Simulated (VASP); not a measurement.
A run of VASP 6.6.1:

The input INCAR:

```
SYSTEM = C
PREC     = Accurate       ! precision mode
ENCUT    = 520            ! plane-wave cutoff, eV
EDIFF    = 1E-7           ! SCF threshold, eV
ISMEAR   = 0              ! smearing method
SIGMA    = 0.05           ! smearing width, eV
LREAL    = Auto         
LASPH    = .TRUE.         ! aspherical terms in the spheres
NELM     = 80             ! most SCF steps
ALGO     = Normal         ! electronic algorithm
ISIF     = 2              ! what is computed and relaxed
LWAVE    = .FALSE.        ! write WAVECAR
LCHARG   = .FALSE.        ! write CHGCAR
GGA      = PE             ! functional
NBANDS   = 46             ! bands
```

The input KPOINTS:

```
Automatic mesh
0
G
  1 1 18
  0 0 0
```

Contents of POSCAR:

```
C
1.0
   11.6000000000      0.0000000000      0.0000000000
    0.0000000000     11.9000000000      0.0000000000
    0.0000000000      0.0000000000      4.2162192646
C
16
Direct
    0.6453915320      0.5000000000      0.6645438991
    0.5000000000      0.6416934832      0.6645474435
    0.6028003529      0.6002020738      0.1645411579
    0.3546084680      0.5000000000      0.6645438991
    0.3971996471      0.6002020738      0.1645411579
    0.5000000000      0.3583065168      0.6645474435
    0.3971996471      0.3997979262      0.1645411579
    0.6028003529      0.3997979262      0.1645411579
    0.6028003529      0.6002020738      0.8354588421
    0.6453915320      0.5000000000      0.3354561009
    0.3971996471      0.6002020738      0.8354588421
    0.5000000000      0.6416934832      0.3354525565
    0.3971996471      0.3997979262      0.8354588421
    0.3546084680      0.5000000000      0.3354561009
    0.6028003529      0.3997979262      0.8354588421
    0.5000000000      0.3583065168      0.3354525565
```

Potentials or basis: VASP PAW PBE potentials, release 64 (C).

Run with:

```console
$ cat potpaw_PBE.64/C/POTCAR > POTCAR
$ mpirun -np 1 vasp_std > vasp.out
```

Hardware: 1 thread of Intel Xeon 8259CL, on a shared host.

**Question.** How long does it take, and how much memory?

**Answer.** Run time: 14 min on 1 thread of Intel Xeon 8259CL, with other jobs on the host, peak memory 0.59 GiB. Counts: scf iterations 22, k points 10.
